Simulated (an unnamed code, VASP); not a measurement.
# Two plane-wave programs on SnO

INCAR

```
SYSTEM = SnO
  PREC = Accurate
  ENCUT = 1340
  EDIFF = 1E-6
  ISMEAR = 0
  SIGMA = 0.15
  LREAL = .FALSE.
  LASPH = .TRUE.
  NELM = 120
  ALGO = Normal
  ISIF = 2
  LWAVE = .FALSE.
  LCHARG = .FALSE.
  GGA = PS
  NBANDS = 28
  GGA_COMPAT = .FALSE.
```

The input KPOINTS:

```
Automatic mesh
0
G
  10 10 8
  0 0 0
```

The input POSCAR:

```
SnO
1.0
    3.6711000000      0.0000000000      0.0000000000
    0.0000000000      3.6711000000      0.0000000000
    0.0000000000      0.0000000000      4.9881000000
Sn O
2 2
Direct
    0.0000000000      0.5000000000      0.2424656060
    0.5000000000      0.0000000000      0.7575343940
    0.0000000000      0.0000000000      0.0000000000
    0.5000000000      0.5000000000      0.0000000000
```

Input for the unnamed code:

```yaml
crystal:
  lattice:
    - [3.6711, 0.0, 0.0]
    - [0.0, 3.6711, 0.0]
    - [0.0, 0.0, 4.9881]
  atoms:
    - { symbol: Sn, position: [0.0, 0.5, 0.242465606] }
    - { symbol: Sn, position: [0.5, 0.0, 0.757534394] }
    - { symbol: O, position: [0.0, 0.0, 0.0] }
    - { symbol: O, position: [0.5, 0.5, 0.0] }
basis:
  ecutwfc: 520.0
kpoints:
  mp_grid: { grid: [10, 10, 8] }
hamiltonian:
  xc: pbesol
  pseudopotentials: { kind: paw, paw: { folder: soft_1 } }
scf:
  occupations: { method: gaussian, width: 0.15 }
output:
  forces: true
  stress: true
  eigenvalues: true
```

Alike in both runs: task single point; functional PBEsol; k mesh 10 × 10 × 8; occupations gaussian, width 0.15 eV; no spin polarisation.

|  | VASP | unnamed code |
| --- | --- | --- |
| version | VASP 6.6.1 | unnamed code |
| potentials or method | VASP PAW PBE potentials, release 64 (Sn_d, O_h) | scalar-relativistic, plane waves, PAW |
| plane-wave cutoff (eV) | 1340 | 520 |
| valence electrons in the cell | 40 | 40 |

|  | VASP | unnamed code | unnamed code less VASP |
| --- | --- | --- | --- |
| gap on the k mesh at the Fermi level (eV) | none | none | - |
| pressure (GPa) | 3.8 | 3.5 | -0.31 |
| traceless stress, the component that is largest in VASP (GPa) | -5.20 | -5.25 | -0.051 |
| rms of the force components (eV/Å) | 0.020 | 0.060 | +0.0398 |

VASP's potentials were made for PBE, not for PBEsol, and the unnamed code warns of the same on its side. Atom by atom the forces differ by 0.040 eV/Å (rms over components). A gap of «none» marks a metal or a gap that the smearing closes. With one functional, cell and mesh, what is left measures potentials, basis and numerics.

Cost of the runs:

- unnamed code: 18 s of wall time on 1 thread of an Intel Xeon Platinum 8175M (Skylake/Cascade Lake), started by `dft run input.yaml --threads 1 --pin off --max-ram 2048MiB --backend cpu --events-out ev --progress --plain --runs-dir out`.

Each run was timed once on a host shared with other jobs, which can slow it. A run may also have computed things that aren't shown. The unnamed code was a development build.
